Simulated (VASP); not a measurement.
**Al2O3: single point with r2SCAN**

Crystal: Al2O3.

```
CELL_PARAMETERS angstrom
2.96562 0.00000 0.00000
-1.48281 2.56830 0.00000
0.00000 0.00000 8.83191
ATOMIC_POSITIONS crystal
Al 0.00000 0.00000 0.14999
Al 0.00000 0.00000 0.85001
O 0.33333 0.66667 0.22232
O 0.66667 0.33333 0.00000
O 0.33333 0.66667 0.77768
```

This cell differs from its parent crystal: ratio of the length along z to the lengths across it x 0.92, volume and fractional coordinates fixed.

- Program: VASP 6.6.1
- Task: single point
- Functional: r2SCAN
- Potentials or basis: VASP PAW PBE potentials, release 64 (Al, O)
- Cutoff: 520 eV
- k mesh: 12 × 12 × 4
- Occupations: gaussian, width 0.05 eV
- Spin: no spin polarisation

```
Pressure               : -8.4 GPa
Largest force          : 1.381 eV/Å
Band gap on the k mesh : 4.69 eV (least direct gap 4.90 eV)
```

Forces on the atoms (eV/Å):
```
Al   0.000  0.000  1.381
Al   0.000  0.000 -1.381
O    0.000  0.000 -0.242
O    0.000  0.000  0.000
O    0.000  0.000  0.242
```

Stress tensor (GPa, compression positive):
```
-15.72   0.00   0.00
  0.00 -15.72   0.00
  0.00   0.00   6.22
```

Levels at points of the mesh, in eV from the valence-band top:
| k point | band 10 | band 11 | band 12 | band 13 | band 14 | band 15 |
| --- | --- | --- | --- | --- | --- | --- |
| (0.00, 0.00, 0.00) | -1.05 | -1.05 | -0.22 | 4.69 | 7.55 | 8.20 |
| (0.50, 0.00, 0.00) | -1.30 | -0.80 | -0.58 | 7.61 | 9.78 | 9.79 |
| (0.00, 0.00, 0.50) | -1.05 | -1.05 | -0.29 | 4.81 | 7.31 | 8.13 |
| (0.50, 0.00, 0.50) | -1.30 | -0.82 | -0.56 | 7.62 | 9.69 | 9.93 |

Wall time 8 min on 1 thread of Intel Xeon 8259CL, with other jobs on the host, peak memory 0.23 GiB.

Caveat: the stress differs along the axes, from -16 to 6 GPa; the PAW data sets were made with another functional, which shifts forces and pressure a little. A k mesh can miss the band edges.
